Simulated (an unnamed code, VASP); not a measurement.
**Mg2Si: VASP beside the unnamed code**

```
CELL_PARAMETERS angstrom
0.00000 3.25766 3.25766
3.25766 0.00000 3.25766
3.25766 3.25766 0.00000
ATOMIC_POSITIONS crystal
Mg 0.25000 0.25000 0.25000
Mg 0.75000 0.75000 0.75000
Si 0.00000 0.00000 0.00000
```

Change from the starting cell: volume scaled by 1.06.

Alike in both runs: task single point; functional PBE; k mesh 9 × 9 × 9; occupations fermi-dirac, width 0.05 eV; no spin polarisation.

|  | VASP | unnamed code |
| --- | --- | --- |
| version | VASP 6.6.1 | unnamed code |
| potentials or method | VASP PAW PBE potentials, release 64 (Mg, Si), cutoff 600 eV | all-electron LAPW, scalar-relativistic |

The unnamed code gave:

| Quantity | Value |
| --- | --- |
| pressure (GPa) | -3.3 |

Problem. Which values does VASP return?

Solution. Pressure (GPa): -3.4.

The unnamed code ran all-electron here, and VASP with PAW potentials.

Time and hardware:

- unnamed code: 3.9 s of wall time on 1 thread of an Intel Xeon 6975P-C (Granite Rapids), started by `dft run input.yaml --threads 1 --pin off --max-ram 4096MiB --backend cpu --events-out ev --progress --plain --runs-dir out`.

Each time is that of a single run on a host shared with other jobs, which can slow it. A time includes anything else that the run computed. The unnamed code was a development build.
